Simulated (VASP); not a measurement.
A run of VASP 6.6.1 is set up as follows.

File INCAR:

```
SYSTEM = Y
PREC = Accurate ; ENCUT = 500
EDIFF = 1E-6 ; ISMEAR = -1
SIGMA = 0.1 ; LREAL = .FALSE.
LASPH = .TRUE. ; NELM = 120
ALGO = Normal ; ISIF = 2
LWAVE = .FALSE. ; LCHARG = .FALSE.
GGA = RP ; NBANDS = 12
GGA_COMPAT = .FALSE.
```

KPOINTS

```
Automatic mesh
0
G
  11 11 11
  0 0 0
```

File POSCAR:

```
Y
1.0
   -2.0498736095      2.0498736095      2.0498736095
    2.0498736095     -2.0498736095      2.0498736095
    2.0498736095      2.0498736095     -2.0498736095
Y
1
Direct
    0.0000000000      0.0000000000      0.0000000000
```

Potentials or basis: VASP PAW PBE potentials, release 64 (Y_sv).

Launch:

```console
$ cat potpaw_PBE.64/Y_sv/POTCAR > POTCAR
$ mpirun -np 1 vasp_std > vasp.out
```

(1) What does it give for the band gap on the k mesh?

(2) Predict the pressure.

## Answers

(1) zero (an odd number of electrons rules out a gap without spin polarisation).

(2) -0.1 GPa.

Caveat: the PAW data sets were made with another functional, which shifts forces and pressure a little.

The RPBE single point behind this took 18 s (wall time) on one MPI rank of Intel Xeon 8481C. The host was shared with other jobs, which can slow a run.
